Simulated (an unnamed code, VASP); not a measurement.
Li: VASP beside the unnamed code

```xyz
4
Lattice="4.1121 0.0000 0.0000 -2.0560 3.5611 0.0000 0.0000 0.0000 4.1116" Properties=species:S:1:pos:R:3 pbc="T T T"
Li    0.0000    2.3741    1.9256
Li    0.0000    0.0000    1.6624
Li    2.0560    1.1870    2.7519
Li    0.0000    2.3741    0.5256
```

Alike in both runs: task relaxation of cell and atoms; functional PBE; k mesh 6 × 6 × 4; occupations gaussian, width 0.1 eV; no spin polarisation.

|  | VASP | unnamed code |
| --- | --- | --- |
| version | VASP 6.6.1 | unnamed code |
| potentials or method | VASP PAW PBE potentials, release 64 (Li_sv), cutoff 600 eV | scalar-relativistic, plane waves, PAW |
| valence electrons in the cell | 12 | 12 |

The unnamed code gave:

| Quantity | Value |
| --- | --- |
| gap on the k mesh at the Fermi level, each at its own relaxed structure (eV) | none |
| relaxed volume (Å³/atom) | 20.24 |
| relaxed length of the cell vector where the two differ most in proportion (Å) | 9.725 |

Q: Which values does VASP return?

A: gap on the k mesh at the Fermi level, each at its own relaxed structure (eV): none; relaxed volume (Å³/atom): 20.64; relaxed length of the cell vector where the two differ most in proportion (Å): 5.141.

A gap of «none» marks a metal or a gap that the smearing closes. One of these differences is far larger than is usual between the two programs; its cause wasn't traced.

The k mesh is coarse, so the values compare programs but aren't converged. Noted on VASP's run: the cutoff is under 1.25 times that of the potentials, so the pressure is a little rough; the volume moved by over 15 %.

Run times:

|  | VASP | unnamed code |
| --- | --- | --- |
| wall time | not given | 152 s |
| run on | 1 core | 1 thread |
| processor | Intel Xeon 8259CL | Arm Neoverse N1 |
| launch command | `mpirun -np 1 vasp_std > vasp.out` | `dft run input.yaml --threads 1 --pin off --max-ram 2560MiB --backend cpu --events-out ev --progress --plain --runs-dir out` |

Each run was timed once on a host shared with other jobs, which can slow it. The unnamed code's time covers its whole relaxation, of 40 steps. The unnamed code was a development build.
